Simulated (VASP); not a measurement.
# BaTiO3 (Amm2) in VASP: a series of runs, part 2 of 2

VASP 6.6.1. Earlier steps stand in the parts before.

### 3 Single point, r2SCAN+U, collinear spin

Contents of POSCAR:

```
BaTiO3
1.0
    3.9806000000      0.0000000000      0.0000000000
    0.0000000000      2.8355000000      2.8452000000
    0.0000000000     -2.8355000000      2.8452000000
Ba Ti O
1 1 3
Direct
    0.0000000000      0.0000000000      0.0000000000
    0.5000000000      0.5143000000      0.5143000000
    0.0000000000      0.4890000000      0.4890000000
    0.5000000000      0.5044300000      0.9922300000
    0.5000000000      0.9922300000      0.5044300000
```

Contents of INCAR.step1:

```
PREC = Accurate ; ENCUT = 660
ISMEAR = -1 ; SIGMA = 0.1
LREAL = False ; LASPH = True
NELM = 200 ; ISPIN = 2
MAGMOM = 0 0.1 0 0 0 ; LMAXMIX = 4
LDAU = True ; LDAUTYPE = 2
LDAUL = -1 2 -1 ; LDAUU = 0 3 0
LDAUJ = 0 0 0 ; NBANDS = 32
GGA = PE ; ALGO = Normal
EDIFF = 1E-5 ; LWAVE = True
LCHARG = False ; GGA_COMPAT = False
```

Contents of INCAR.step2:

```
PREC = Accurate ; ENCUT = 660
EDIFF = 1E-6 ; ISMEAR = -1
SIGMA = 0.1 ; LREAL = False
LASPH = True ; NELM = 200
ALGO = Normal ; ISIF = 2
LWAVE = False ; LCHARG = False
ISPIN = 2 ; MAGMOM = 0 0.1 0 0 0
LORBIT = 11 ; LMAXMIX = 4
LDAU = True ; LDAUTYPE = 2
LDAUL = -1 2 -1 ; LDAUU = 0 3 0
LDAUJ = 0 0 0 ; LDAUPRINT = 1
METAGGA = R2SCAN ; LMIXTAU = True
NBANDS = 32 ; ISTART = 1
GGA_COMPAT = False
```

Contents of KPOINTS:

```
Automatic mesh
0
Gamma
  5 5 5
```

Potentials or basis: VASP PAW PBE potentials, release 64 (Ba_sv, Ti_sv, O).

The run is started by

```
$ cat potpaw_PBE.64/Ba_sv/POTCAR potpaw_PBE.64/Ti_sv/POTCAR potpaw_PBE.64/O/POTCAR > POTCAR
$ cp INCAR.step1 INCAR
$ mpirun -np 1 vasp_std > vasp.out
$ cp INCAR.step2 INCAR
$ mpirun -np 1 vasp_std > vasp.out
```

OUTCAR:

```text
PREC = Accurate
   ENCUT = 660
   EDIFF = 1E-6
   ISMEAR = -1
   LREAL = False
   LASPH = True
   NELM = 200
   ISIF = 2
   ISPIN = 2
   LORBIT = 11
   METAGGA = R2SCAN
   ISTART = 1

 ion  position               nearest neighbor table
   1  0.000  0.000  0.000-   3 2.78   4 2.82   5 2.82   4 2.82   5 2.82   3 2.84   3 2.84   4 2.84
                             5 2.84   5 2.84   4 2.84   3 2.91   2 3.41   2 3.41   2 3.47   2 3.47
   2  0.500  0.514  0.514-   4 1.92   5 1.92   3 2.00   3 2.00   5 2.10   4 2.10   1 3.41   1 3.41
                             1 3.47   1 3.47   1 3.47   1 3.47   1 3.54   1 3.54
   3  0.000  0.489  0.489-   2 2.00   2 2.00   1 2.78   1 2.84   1 2.84   1 2.91
   4  0.500  0.504  0.992-   2 1.92   2 2.10   1 2.82   1 2.82   1 2.84   1 2.84
   5  0.500  0.992  0.504-   2 1.92   2 2.10   1 2.82   1 2.82   1 2.84   1 2.84

  LATTYP: Found a base centered orthorhombic cell.
 ALAT       =     5.6710000000
 B/A-ratio  =     1.0034209134
 C/A-ratio  =     0.7019220596

  Lattice vectors:

 A1 = (   0.0000000000,   2.8355000000,  -2.8452000000)
 A2 = (   0.0000000000,   2.8355000000,   2.8452000000)
 A3 = (   3.9806000000,   0.0000000000,   0.0000000000)

Analysis of symmetry for initial positions (statically):
=====================================================================
 Subroutine PRICEL returns:
 Original cell was already a primitive cell.

 Routine SETGRP: Setting up the symmetry group for a
 base centered orthorhombic supercell.

 Subroutine GETGRP returns: Found  4 space group operations
 (whereof  4 operations were pure point group operations)
 out of a pool of  8 trial point group operations.

The static configuration has the point symmetry C_2v.

Analysis of symmetry for dynamics (positions and initial velocities):
=====================================================================
 Subroutine PRICEL returns:
 Original cell was already a primitive cell.

 Routine SETGRP: Setting up the symmetry group for a
 base centered orthorhombic supercell.

 Subroutine GETGRP returns: Found  4 space group operations
 (whereof  4 operations were pure point group operations)
 out of a pool of  8 trial point group operations.

The dynamic configuration has the point symmetry C_2v.

Analysis of structural, dynamic, and magnetic symmetry:
=====================================================================
 Subroutine PRICEL returns:
 Original cell was already a primitive cell.

 Routine SETGRP: Setting up the symmetry group for a
 base centered orthorhombic supercell.

 Subroutine GETGRP returns: Found  4 space group operations
 (whereof  4 operations were pure point group operations)
 out of a pool of  8 trial point group operations.

The overall configuration has the point symmetry C_2v.

 Subroutine INISYM returns: Found  4 space group operations
 (whereof  4 operations are pure point group operations),
[... 141 lines left out ...]
 NGX is ok and might be reduce to    36

 number of electron      40.0000000 magnetization       0.0000000

atom =   2  type =  2  l = 2

 onsite density matrix

spin component  1

  0.1021  0.0000  0.0000  0.0000  0.0000
  0.0000  0.2400  0.0000  0.0000  0.0000
  0.0000  0.0000  0.1345  0.0000 -0.0569
  0.0000  0.0000  0.0000  0.1034  0.0000
  0.0000  0.0000 -0.0569  0.0000  0.2058

spin component  2

  0.1021  0.0000  0.0000  0.0000  0.0000
  0.0000  0.2400  0.0000  0.0000  0.0000
  0.0000  0.0000  0.1345  0.0000 -0.0569
  0.0000  0.0000  0.0000  0.1034  0.0000
  0.0000  0.0000 -0.0569  0.0000  0.2058

 occupancies and eigenvectors

  o =  0.1021  v =  1.0000  0.0000  0.0000  0.0000  0.0000  0.0000  0.0000  0.0000  0.0000  0.0000      0.0000  0.0000  0.0000  0.0000  0.0000  0.0000  0.0000  0.0000  0.0000  0.0000
  o =  0.1021  v =  0.0000  0.0000  0.0000  0.0000  0.0000  1.0000  0.0000  0.0000  0.0000  0.0000      0.0000  0.0000  0.0000  0.0000  0.0000  0.0000  0.0000  0.0000  0.0000  0.0000
  o =  0.1029  v =  0.0000  0.0000 -0.8748  0.0000 -0.4844  0.0000  0.0000  0.0000  0.0000  0.0000      0.0000  0.0000  0.0000  0.0000  0.0000  0.0000  0.0000  0.0000  0.0000  0.0000
  o =  0.1029  v =  0.0000  0.0000  0.0000  0.0000  0.0000  0.0000  0.0000 -0.8748  0.0000 -0.4844      0.0000  0.0000  0.0000  0.0000  0.0000  0.0000  0.0000  0.0000  0.0000  0.0000
  o =  0.1034  v =  0.0000  0.0000  0.0000  1.0000  0.0000  0.0000  0.0000  0.0000  0.0000  0.0000      0.0000  0.0000  0.0000  0.0000  0.0000  0.0000  0.0000  0.0000  0.0000  0.0000
  o =  0.1034  v =  0.0000  0.0000  0.0000  0.0000  0.0000  0.0000  0.0000  0.0000  1.0000  0.0000      0.0000  0.0000  0.0000  0.0000  0.0000  0.0000  0.0000  0.0000  0.0000  0.0000
  o =  0.2373  v =  0.0000  0.0000 -0.4844  0.0000  0.8748  0.0000  0.0000  0.0000  0.0000  0.0000      0.0000  0.0000  0.0000  0.0000  0.0000  0.0000  0.0000  0.0000  0.0000  0.0000
  o =  0.2373  v =  0.0000  0.0000  0.0000  0.0000  0.0000  0.0000  0.0000 -0.4844  0.0000  0.8748      0.0000  0.0000  0.0000  0.0000  0.0000  0.0000  0.0000  0.0000  0.0000  0.0000
  o =  0.2400  v =  0.0000  1.0000  0.0000  0.0000  0.0000  0.0000  0.0000  0.0000  0.0000  0.0000      0.0000  0.0000  0.0000  0.0000  0.0000  0.0000  0.0000  0.0000  0.0000  0.0000
  o =  0.2400  v =  0.0000  0.0000  0.0000  0.0000  0.0000  0.0000  1.0000  0.0000  0.0000  0.0000      0.0000  0.0000  0.0000  0.0000  0.0000  0.0000  0.0000  0.0000  0.0000  0.0000

 number of electron      40.0000000 magnetization      -0.0000000

 Free energy of the ion-electron system (eV)
  ---------------------------------------------------
  ext. energy  EPLUGINS =         0.00000000
  ---------------------------------------------------
  free energy    TOTEN  =       -72.26981774 eV

  energy without entropy =      -72.26981721  energy(sigma->0) =      -72.26981747

 E-fermi :   4.9664     XC(G=0): -11.9069

 val. band max:        3.4797955151   @ k =   0.4000   0.4000   0.4000
 cond. band min:       6.2615064476   @ k =   0.0000   0.0000   0.0000
 fundamental gap:      2.7817109325
 Fermi energy:         4.9663711132

 spin component 1

 k-point     1 :       0.0000    0.0000    0.0000
  band No.  band energies     occupation
      1     -55.9705      1.00000
      2     -31.1074      1.00000
      3     -31.1071      1.00000
      4     -31.0891      1.00000
      5     -21.8755      1.00000
      6     -14.2808      1.00000
[... 1673 lines left out ...]
     31      17.3391      0.00000
     32      19.6011      0.00000

 [... further k-points ...]

------------------------ aborting loop because EDIFF is reached ----------------------------------------

  FORCE on cell =-STRESS in cart. coord.  units (eV):
  Direction    XX          YY          ZZ          XY          YZ          ZX
  --------------------------------------------------------------------------------------
  -------------------------------------------------------------------------------------
  Total        1.6036222      1.6362779      1.3276416      0.0000000      0.0000000      0.0000000
  in kB       40.0029159     40.8175244     33.1184829      0.0000000      0.0000000      0.0000000
  external PRESSURE =      37.9796411 kB  Pullay stress =       0.0000000 kB

 VOLUME and BASIS-vectors are now :
 -----------------------------------------------------------------------------
  energy-cutoff  :      660.00
  volume of cell :       64.23
      direct lattice vectors                 reciprocal lattice vectors
     3.980600000  0.000000000  0.000000000     0.251218409  0.000000000  0.000000000
     0.000000000  2.835500000  2.845200000     0.000000000  0.176335743  0.175734571
     0.000000000 -2.835500000  2.845200000     0.000000000 -0.176335743  0.175734571

 POSITION                                       TOTAL-FORCE (eV/Angst)
 -----------------------------------------------------------------------------------
      0.00000      0.00000      0.00000         0.000000      0.000000      0.224687
      1.99030      0.00000      2.92657         0.000000      0.000000     -0.419956
      0.00000      0.00000      2.78261         0.000000      0.000000      0.241706
      1.99030     -1.38316      4.25830         0.000000     -0.204258     -0.023218
      1.99030      1.38316      4.25830         0.000000      0.204258     -0.023218
 -----------------------------------------------------------------------------------
    total drift:                                0.000000      0.000000      0.012712

  FREE ENERGIE OF THE ION-ELECTRON SYSTEM (eV)
  ---------------------------------------------------
  free  energy   TOTEN  =       -72.2698177386 eV

  energy  without entropy=      -72.2698172093  energy(sigma->0) =      -72.26981747

 total charge

# of ion       s       p       d       tot
------------------------------------------
    1        2.019   5.671   0.308   7.998
    2        2.216   6.282   1.545  10.043
    3        1.562   3.518   0.000   5.081
    4        1.563   3.517   0.000   5.080
    5        1.563   3.517   0.000   5.080
--------------------------------------------------
tot          8.924  22.505   1.853  33.282

 magnetization (x)

# of ion       s       p       d       tot
------------------------------------------
    1       -0.000  -0.000  -0.000  -0.000
    2       -0.000  -0.000  -0.000  -0.000
    3        0.000   0.000   0.000   0.000
    4        0.000   0.000   0.000   0.000
    5        0.000   0.000   0.000   0.000
--------------------------------------------------
tot         -0.000   0.000  -0.000   0.000
```

Wall time 10 min (1 thread of Oxide Virtual Turin-like, shared host); peak memory 0.3 GiB.

Results:

```
Free energy                                           : -72.2698 eV
Pressure                                              : 3.8 GPa
Largest force                                         : 0.420 eV/Å
Band gap on the k mesh                                : 2.78 eV (least direct gap 2.90 eV)
Net moment                                            : 0.00 μB per cell
Valence electrons inside the program's atomic spheres : Ba 8.00; Ti 10.04; O 5.08
```

Forces on the atoms (eV/Å):
```
Ba   0.000  0.000  0.225
Ti   0.000  0.000 -0.420
O    0.000  0.000  0.242
O    0.000 -0.204 -0.023
O    0.000  0.204 -0.023
```

Stress tensor (GPa, compression positive):
```
4.00 0.00 0.00
0.00 4.08 0.00
0.00 0.00 3.31
```

Eigenvalues of the final occupation matrices:
| site | spin | trace | eigenvalues |
| --- | --- | --- | --- |
| site 2 d | 1 | 0.79 | 0.10 0.10 0.10 0.24 0.24 |
| site 2 d | 2 | 0.79 | 0.10 0.10 0.10 0.24 0.24 |

Caveat: the cell stands under pressure; the PAW data sets were made with another functional, which shifts forces and pressure a little; spin-orbit coupling is left out, which moves the levels of the heavy elements. A k mesh can miss the band edges.
